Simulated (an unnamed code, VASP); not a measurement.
Al2C: VASP beside the unnamed code

```
Al C
1.0
     3.35438    0.00000    0.00000
    -1.67719    2.90498    0.00000
     0.00000    0.00000    3.62183
Al C
2 1
Direct
  0.33333 0.66667 0.50000
  0.66667 0.33333 0.50000
  0.00000 0.00000 0.00000
```

Alike in both runs: task relaxation of cell and atoms; functional PBE; k mesh 6 × 6 × 6; occupations gaussian, width 0.1 eV; no spin polarisation.

|  | VASP | unnamed code |
| --- | --- | --- |
| version | VASP 6.6.1 | unnamed code |
| potentials or method | VASP PAW PBE potentials, release 64 (Al, C), cutoff 600 eV | scalar-relativistic, plane waves, PAW |
| valence electrons in the cell | 10 | 10 |

The unnamed code gave:

- gap on the k mesh at the Fermi level, each at its own relaxed structure (eV): none
- relaxed volume (Å³/atom): 14.89
- relaxed cell length with the largest relative difference (Å): 4.243

Q: What did VASP give for the same quantities?

A: gap on the k mesh at the Fermi level, each at its own relaxed structure (eV): none; relaxed volume (Å³/atom): 14.84; relaxed cell length with the largest relative difference (Å): 4.233.

A gap of «none» marks a metal or a gap that the smearing closes.

The k mesh is coarse, so the values compare programs but aren't converged. Noted on VASP's run: the volume moved by over 15 %.

Time and hardware:

- unnamed code: 25 s of wall time on 1 thread of an Arm Neoverse N1, started by `dft run input.yaml --threads 1 --pin off --max-ram 2560MiB --backend cpu --events-out ev --progress --plain --runs-dir out`.

Each time is that of a single run on a shared host, so it is rough. The unnamed code's time covers its whole relaxation, of 15 steps. The unnamed code was a development build.
